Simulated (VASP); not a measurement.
# Be2WN3 (P-6m2) in VASP: single point with PBE

Aim: the single point of Be2WN3 with PBE.

Program: VASP 6.6.1. These are calculated values, not measurements. Logs are shortened: lines on timing, memory, paths and dates and some standing lists are left out, and cuts for length are marked.

## Step 1: The cell of the first run

Symmetry: P-6m2, No. 187, hexagonal system. The conventional cell has a = 3.366 Å, b = 3.366 Å, c = 6.033 Å, α = 90.00°, β = 90.00°, γ = 120.00°. Be (site symmetry 3m) has 1 Be at 2.04 Å and 9 N at 2.19 to 2.79 Å and 3 W at 2.79 Å within 2.8 Å. Within 2.6 Å of W (site symmetry -6m2) lie 3 N at 1.94 Å. N (site symmetry -6m2) has 3 N at 1.94 Å and 6 Be at 2.19 Å within 2.6 Å. N (site symmetry -6m2) has 3 W at 1.94 Å within 2.6 Å. Within 2.6 Å of N (site symmetry -6m2) lie 3 N at 1.94 Å and 6 Be at 2.19 Å.

The cell was built from a structure type or drawn by symmetry, and may not be a known phase.

## Step 2: Single point, PBE

Contents of INCAR:

```
ALGO = Normal ; EDIFF = 1E-6
ENCUT = 600 ; GGA = PE
GGA_COMPAT = False ; ISIF = 2
ISMEAR = 0 ; LASPH = True
LCHARG = True ; LELF = True
LREAL = False ; LVHAR = True
LWAVE = False ; NBANDS = 26
NELM = 120 ; PREC = Accurate
SIGMA = 0.15
```

Contents of KPOINTS:

```
k-points
0
Gamma
  4 4 2
```

Contents of POSCAR:

```
Be2WN3
1.0
    3.3660454113     -0.0000000030      0.0000000000
   -1.6830227031      2.9150808379      0.0000000000
    0.0000000000      0.0000000000      6.0332418385
Be W N
2 1 3
Direct
    0.3333333333      0.6666666667      0.3312473180
    0.3333333333      0.6666666667      0.6687526820
    0.0000000000      0.0000000000      0.0000000000
    0.0000000000      0.0000000000      0.5000000000
    0.6666666667      0.3333333333      0.0000000000
    0.6666666667      0.3333333333      0.5000000000
```

Potentials or basis: VASP PAW PBE potentials, release 64 (Be, W_sv, N).

Launch:

```sh
$ cat potpaw_PBE.64/Be/POTCAR potpaw_PBE.64/W_sv/POTCAR potpaw_PBE.64/N/POTCAR > POTCAR
$ mpirun -np 1 vasp_std > vasp.out
```

OUTCAR:

```text
EDIFF = 1E-6
   ENCUT = 600
   GGA = PE
   ISIF = 2
   ISMEAR = 0
   LASPH = True
   LREAL = False
   NELM = 120
   PREC = Accurate

 ion  position               nearest neighbor table
   1  0.333  0.667  0.331-   2 2.04   3 2.79   3 2.79   3 2.79
   2  0.333  0.667  0.669-   1 2.04   3 2.79   3 2.79   3 2.79
   3  0.000  0.000  0.000-   5 1.94   5 1.94   5 1.94   1 2.79   2 2.79   1 2.79   2 2.79   1 2.79
                             2 2.79
   4  0.000  0.000  0.500-
   5  0.667  0.333  0.000-   3 1.94   3 1.94   3 1.94
   6  0.667  0.333  0.500-

  LATTYP: Found a hexagonal cell.
 ALAT       =     3.3660454113
 C/A-ratio  =     1.7923827820

  Lattice vectors:

 A1 = (   3.3660454113,  -0.0000000030,   0.0000000000)
 A2 = (  -1.6830227031,   2.9150808379,   0.0000000000)
 A3 = (   0.0000000000,   0.0000000000,   6.0332418385)

Analysis of symmetry for initial positions (statically):
=====================================================================
 Subroutine PRICEL returns:
 Original cell was already a primitive cell.

 Routine SETGRP: Setting up the symmetry group for a
 hexagonal supercell.

 Subroutine GETGRP returns: Found 12 space group operations
 (whereof 12 operations were pure point group operations)
 out of a pool of 24 trial point group operations.

The static configuration has the point symmetry D_3h.

Analysis of symmetry for dynamics (positions and initial velocities):
=====================================================================
 Subroutine PRICEL returns:
 Original cell was already a primitive cell.

 Routine SETGRP: Setting up the symmetry group for a
 hexagonal supercell.

 Subroutine GETGRP returns: Found 12 space group operations
 (whereof 12 operations were pure point group operations)
 out of a pool of 24 trial point group operations.

The dynamic configuration has the point symmetry D_3h.

 Subroutine INISYM returns: Found 12 space group operations
 (whereof 12 operations are pure point group operations),
 and found     1 'primitive' translations

----------------------------------------------------------------------------------------

                                     Primitive cell

  volume of cell :      59.1999

  direct lattice vectors                    reciprocal lattice vectors
     3.366045411 -0.000000003  0.000000000     0.297084525  0.171521830  0.000000000
    -1.683022703  2.915080838  0.000000000     0.000000000  0.343043660  0.000000000
     0.000000000  0.000000000  6.033241839     0.000000000  0.000000000  0.165748370

  length of vectors
     3.366045411  3.366045411  6.033241839     0.343043660  0.343043660  0.165748370

  position of ions in fractional coordinates (direct lattice)
     0.333333333  0.666666667  0.331247318
     0.333333333  0.666666667  0.668752682
     0.000000000  0.000000000  0.000000000
     0.000000000  0.000000000  0.500000000
     0.666666667  0.333333333  0.000000000
     0.666666667  0.333333333  0.500000000

  ion indices of the primitive-cell ions
   primitive index   ion index
                 1           1
                 2           2
                 3           3
                 4           4
                 5           5
                 6           6

----------------------------------------------------------------------------------------

 KPOINTS: k-points

Automatic generation of k-mesh.
 Grid dimensions read from file:
 generate k-points for:    4    4    2

 Generating k-lattice:

  Cartesian coordinates                     Fractional coordinates (reciprocal lattice)
     0.074271131  0.042880457  0.000000000     0.250000000 -0.000000000  0.000000000
     0.000000000  0.085760915  0.000000000     0.000000000  0.250000000  0.000000000
     0.000000000  0.000000000  0.082874185     0.000000000  0.000000000  0.500000000

  Length of vectors
     0.085760915  0.085760915  0.082874185

  Shift w.r.t. Gamma in fractional coordinates (k-lattice)
     0.000000000  0.000000000  0.000000000

 Subroutine IBZKPT returns following result:
 ===========================================

 Found      8 irreducible k-points:

 Following reciprocal coordinates:
            Coordinates               Weight
  0.000000  0.000000  0.000000      1.000000
  0.250000  0.000000  0.000000      6.000000
  0.500000  0.000000  0.000000      3.000000
  0.250000  0.250000  0.000000      6.000000
  0.000000  0.000000  0.500000      1.000000
  0.250000  0.000000  0.500000      6.000000
  0.500000  0.000000  0.500000      3.000000
  0.250000  0.250000  0.500000      6.000000
   k-points           NKPTS =      8   k-points in BZ     NKDIM =      8   number of bands    NBANDS=     26
   number of dos      NEDOS =    301   number of ions     NIONS =      6
   total plane-waves  NPLWV =  37632
   dimension x,y,z NGX =    28 NGY =   28 NGZ =   48
   dimension x,y,z NGXF=    56 NGYF=   56 NGZF=   96
   ions per type =               2   1   3
   NGX,Y,Z   is equivalent  to a cutoff of  13.83, 13.83, 13.23 a.u.
   NGXF,Y,Z  is equivalent  to a cutoff of  27.66, 27.66, 26.45 a.u.
 SYSTEM =  unknown system
   PREC   = accura    normal or accurate (medium, high low for compatibility)
   ISTART =      0    job   : 0-new  1-cont  2-samecut
   ICHARG =      2    charge: 1-file 2-atom 10-const
   ISPIN  =      1    spin polarized calculation?
   LNONCOLLINEAR =      F non collinear calculations
   LSORBIT =      F    spin-orbit coupling
   LASPH  =      T    aspherical Exc in radial PAW
   ENCUT  =  600.0 eV  44.10 Ry    6.64 a.u.   6.72  6.72 12.05*2*pi/ulx,y,z
   NELM   =    120;   NELMIN=  2; NELMDL= -5     # of ELM steps
   EDIFF  = 0.1E-05   stopping-criterion for ELM
   LREAL  =      F    real-space projection
   EDIFFG = 0.1E-04   stopping-criterion for IOM
   NSW    =      0    number of steps for IOM
   IBRION =     -1    ionic relax: 0-MD 1-quasi-New 2-CG
   NFREE  =      0    steps in history (QN), initial steepest desc. (CG)
   ISIF   =      2    stress and relaxation
   ISYM   =      2    0-nonsym 1-usesym 2-fastsym
   POTIM  = 0.5000    time-step for ionic-motion
   TEBEG  =    0.0;   TEEND  =   0.0 temperature during run
   PSTRESS=    0.0 pullay stress
   NELECT =      33.0000    total number of electrons
   NUPDOWN=      -1.0000    fix difference up-down
   EMIN   =  10.00;   EMAX   =-10.00  energy-range for DOS
   EFERMI =   0.00;   METHOD = LEGACY
   ISMEAR =     0;   SIGMA  =   0.15  broadening in eV -4-tet -1-fermi 0-gaus
   EFERMI_NEDOS =   21; number of points for ismear=-14 and -15
   IALGO  =     38    algorithm
   IMIX   =      4    mixing-type and parameters
     AMIX     =   0.40;   BMIX     =  1.00
     AMIX_MAG =   1.60;   BMIX_MAG =  1.00
  volume/ion in A,a.u.               =       9.87        66.58
  Fermi-wavevector in a.u.,A,eV,Ry     =   1.347325  2.546075 24.698448  1.815285
  Thomas-Fermi vector in A             =   2.475085
   LORBIT       =      0    0 simple, 1 ext, 2 COOP (PROOUT), +10 PAW based schemes
   GGA     = PE    functional components
   LHFCALC =     F    Hartree Fock is set to
   AEXX    =    0.0000 exact exchange contribution
   IVDW    =     0    specifies the selected vdW correction
   LEPSILON=     F    determine dielectric tensor
   LRPA    =     F    only Hartree local field effects (RPA)
 non-spin polarized calculation
 Gauss-broadening in eV      SIGMA  =   0.15
  energy-cutoff  :      600.00
  volume of cell :       59.20
 maximum number of plane-waves:      1992
 NGX is ok and might be reduce to    28
   NGX = 13   NGY = 13   NGZ = 25

 number of electron      33.0000000 magnetization

 Free energy of the ion-electron system (eV)
  ---------------------------------------------------
  ext. energy  EPLUGINS =         0.00000000
  ---------------------------------------------------
  free energy    TOTEN  =       -37.56043607 eV

  energy without entropy =      -37.47744752  energy(sigma->0) =      -37.51894179

 E-fermi :   7.0011     XC(G=0): -11.6340

 val. band max:        6.9569574047   @ k =   0.5000   0.0000   0.5000
 cond. band min:       7.0270663248   @ k =   0.2500   0.2500   0.0000
 fundamental gap:      0.0701089201
 Fermi energy:         7.0011322755

 k-point     1 :       0.0000    0.0000    0.0000
  band No.  band energies     occupation
      1     -67.2985      2.00000
      2     -31.5918      2.00000
      3     -31.5918      2.00000
      4     -31.4415      2.00000
      5     -11.0885      2.00000
      6      -9.4956      2.00000
[... 18 lines left out ...]
     25      14.3790      0.00000
     26      14.3790      0.00000

 k-point     2 :       0.2500    0.0000    0.0000
  band No.  band energies     occupation
      1     -67.2938      2.00000
      2     -31.7279      2.00000
      3     -31.6242      2.00000
      4     -31.4280      2.00000
      5     -10.3455      2.00000
      6      -8.8155      2.00000
[... 18 lines left out ...]
     25      14.2840      0.00000
     26      14.6894      0.00000

 k-point     3 :       0.5000    0.0000    0.0000
  band No.  band energies     occupation
      1     -67.2892      2.00000
      2     -31.8604      2.00000
      3     -31.6565      2.00000
      4     -31.4144      2.00000
      5      -8.9372      2.00000
      6      -8.1628      2.00000
[... 18 lines left out ...]
     25      14.1297      0.00000
     26      14.2385      0.00000

 k-point     4 :       0.2500    0.2500    0.0000
  band No.  band energies     occupation
      1     -67.2892      2.00000
      2     -31.8163      2.00000
      3     -31.7021      2.00000
      4     -31.4144      2.00000
      5      -9.0262      2.00000
      6      -8.1338      2.00000
[... 18 lines left out ...]
     25      13.5335      0.00000
     26      13.6367      0.00000

 k-point     5 :       0.0000    0.0000    0.5000
  band No.  band energies     occupation
      1     -67.2985      2.00000
      2     -31.5917      2.00000
      3     -31.5917      2.00000
      4     -31.4416      2.00000
      5     -11.0238      2.00000
      6      -9.5848      2.00000
[... 18 lines left out ...]
     25      15.8300      0.00000
     26      15.8304      0.00000

 k-point     6 :       0.2500    0.0000    0.5000
  band No.  band energies     occupation
      1     -67.2938      2.00000
      2     -31.7279      2.00000
      3     -31.6242      2.00000
      4     -31.4280      2.00000
      5     -10.2885      2.00000
      6      -8.8906      2.00000
[... 18 lines left out ...]
     25      13.9111      0.00000
     26      14.2354      0.00000

 k-point     7 :       0.5000    0.0000    0.5000
  band No.  band energies     occupation
      1     -67.2892      2.00000
      2     -31.8604      2.00000
      3     -31.6565      2.00000
      4     -31.4145      2.00000
      5      -8.8579      2.00000
      6      -8.2336      2.00000
[... 18 lines left out ...]
     25      13.1235      0.00000
     26      13.9131      0.00000

 k-point     8 :       0.2500    0.2500    0.5000
  band No.  band energies     occupation
      1     -67.2892      2.00000
      2     -31.8163      2.00000
      3     -31.7021      2.00000
      4     -31.4145      2.00000
      5      -8.9607      2.00000
      6      -8.1926      2.00000
[... 18 lines left out ...]
     25      13.9220      0.00000
     26      14.0544      0.00000

------------------------ aborting loop because EDIFF is reached ----------------------------------------

  FORCE on cell =-STRESS in cart. coord.  units (eV):
  Direction    XX          YY          ZZ          XY          YZ          ZX
  --------------------------------------------------------------------------------------
  -------------------------------------------------------------------------------------
  Total        0.2613554      0.2613554     -0.0816601     -0.0000000      0.0000000     -0.0000000
  in kB        7.0732773      7.0732773     -2.2100359     -0.0000000      0.0000000     -0.0000000
  external PRESSURE =       3.9788396 kB  Pullay stress =       0.0000000 kB

 VOLUME and BASIS-vectors are now :
 -----------------------------------------------------------------------------
  energy-cutoff  :      600.00
  volume of cell :       59.20
      direct lattice vectors                 reciprocal lattice vectors
     3.366045411 -0.000000003  0.000000000     0.297084525  0.171521830  0.000000000
    -1.683022703  2.915080838  0.000000000     0.000000000  0.343043660  0.000000000
     0.000000000  0.000000000  6.033241839     0.000000000  0.000000000  0.165748370

 POSITION                                       TOTAL-FORCE (eV/Angst)
 -----------------------------------------------------------------------------------
      0.00000      1.94339      1.99850         0.000000     -0.000000      0.011438
      0.00000      1.94339      4.03475         0.000000     -0.000000     -0.011438
      0.00000      0.00000      0.00000        -0.000000     -0.000000     -0.000000
      0.00000      0.00000      3.01662        -0.000000     -0.000000     -0.000000
      1.68302      0.97169      0.00000         0.000000      0.000000     -0.000000
      1.68302      0.97169      3.01662         0.000000     -0.000000     -0.000000
 -----------------------------------------------------------------------------------
    total drift:                                0.000001     -0.000000      0.000000

  FREE ENERGIE OF THE ION-ELECTRON SYSTEM (eV)
  ---------------------------------------------------
  free  energy   TOTEN  =       -37.5604360706 eV

  energy  without entropy=      -37.4774475160  energy(sigma->0) =      -37.51894179
```

Run time: 36 s. Hardware: 1 thread of Intel Xeon 8259CL, shared host; peak memory 0.19 GiB.

Results:

```yaml
Free_energy: -37.5604 eV
Pressure: 0.4 GPa
Largest_force: 0.011 eV/Å
Band_gap_on_the_k_mesh: zero (an odd number of electrons rules out a gap without spin polarisation)
```

Forces on the atoms (eV/Å):
```
Be   0.000  0.000  0.011
Be   0.000  0.000 -0.011
W    0.000  0.000  0.000
N    0.000  0.000  0.000
N    0.000  0.000  0.000
N    0.000  0.000  0.000
```

Stress tensor (GPa, compression positive):
```
 0.71  0.00  0.00
 0.00  0.71  0.00
 0.00  0.00 -0.22
```

Levels at points of the mesh, in eV from the Fermi level:
| k point | band 15 | band 16 | band 17 | band 18 | band 19 | band 20 |
| --- | --- | --- | --- | --- | --- | --- |
| (0.00, 0.00, 0.00) | -0.97 | -0.97 | 0.44 | 0.44 | 1.00 | 1.71 |
| (0.50, 0.00, 0.00) | -1.29 | -0.52 | -0.39 | 0.35 | 2.39 | 2.67 |
| (0.00, 0.00, 0.50) | -1.10 | -0.39 | 0.70 | 0.70 | 0.85 | 1.94 |
| (0.50, 0.00, 0.50) | -0.57 | -0.19 | -0.04 | 1.62 | 2.33 | 2.46 |

Caveat: the k points lie up to 0.54 Å⁻¹ apart, too coarse for converged energies and pressures of a metal; spin-orbit coupling is left out, which moves the levels of the heavy elements.
